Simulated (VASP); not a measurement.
A run of VASP 6.6.1 is set up as follows.

The input POSCAR:

```
YHg
1.0
    3.6355992125      0.0154656906     -0.0156459901
    0.0154656906      3.6261935885     -0.0271951748
   -0.0156459901     -0.0271951748      3.7285836720
Y Hg
1 1
Direct
    0.5248700000      0.4935900000      0.5053000000
    0.9934500000      0.0153200000      0.0040200000
```

The input INCAR.step1:

```
PREC = Accurate
ENCUT = 520
ISMEAR = -1
SIGMA = 0.05
LREAL = False
LASPH = True
NELM = 100
NBANDS = 18
GGA = PE
ALGO = Normal
EDIFF = 1E-4
LWAVE = True
LCHARG = False
```

INCAR.step2

```
PREC = Accurate
ENCUT = 520
EDIFF = 1E-7
ISMEAR = -1
SIGMA = 0.05
LREAL = False
LASPH = True
NELM = 100
ALGO = Normal
ISIF = 2
LWAVE = False
LCHARG = False
METAGGA = R2SCAN
LMIXTAU = True
NBANDS = 18
ISTART = 1
```

KPOINTS

```
regular mesh
0
Gamma
  6 6 5
```

Potentials or basis: VASP PAW PBE potentials, release 64 (Y_sv, Hg).

The run is started by

```console
$ cat potpaw_PBE.64/Y_sv/POTCAR potpaw_PBE.64/Hg/POTCAR > POTCAR
$ cp INCAR.step1 INCAR
$ mpirun -np 1 vasp_std > vasp.out
$ cp INCAR.step2 INCAR
$ mpirun -np 1 vasp_std > vasp.out
```

(1) Estimate the largest force.

(2) Predict the pressure.

Answers

(1) 0.388 eV/Å.

(2) 3.1 GPa.

Caveat: the PAW data sets were made with another functional, which shifts forces and pressure a little.

Run time: a run of the r2SCAN single point behind this (2 atoms in its input) took 1.9 min of wall time on one MPI rank of Intel Xeon 6975P-C (Granite Rapids). The host was shared with other jobs.
